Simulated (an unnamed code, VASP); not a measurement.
## One calculation of N, two programs

```
N
1.0
     8.06015    0.00000    0.00000
    -4.03007    6.98029    0.00000
     0.00000    0.00000   22.11318
N
2
Direct
  0.11772 0.35855 0.69038
  0.20137 0.28617 0.69812
```

Alike in both runs: task single point; functional PBE; dispersion D3(BJ); k mesh 3 × 3 × 1; occupations gaussian, width 0.1 eV; no spin polarisation.

|  | VASP | unnamed code |
| --- | --- | --- |
| version | VASP 6.6.1 | unnamed code |
| potentials or method | VASP PAW PBE potentials, release 64 (N_h) | scalar-relativistic, plane waves, PAW |
| plane-wave cutoff (eV) | 1000 | 420 |
| valence electrons in the cell | 10 | 10 |

The unnamed code gave:

```
gap on the k mesh at the Fermi level (eV) : 8.22
rms of the force components (eV/Å)        : 0.106
```

Q: Which values does VASP return?

A: gap on the k mesh at the Fermi level (eV): 8.23; rms of the force components (eV/Å): 0.067.

Atom by atom the forces differ by 0.038 eV/Å (rms over components).

Run times:

|  | VASP | unnamed code |
| --- | --- | --- |
| wall time | not given | 1.9 s |
| run on | 1 core | 4 threads |
| processor | Intel Xeon 6975P-C (Granite Rapids) | Intel Xeon 6975P-C (Granite Rapids) |
| launch command | `mpirun -np 1 vasp_std > vasp.out` | `dft run input.yaml --threads 4 --pin off --max-ram 10240MiB --backend cpu --events-out ev --progress --plain --runs-dir out` |

Each time is that of a single run on a host shared with other jobs, which can slow it. A run may also have computed things that aren't shown. The unnamed code was a development build.
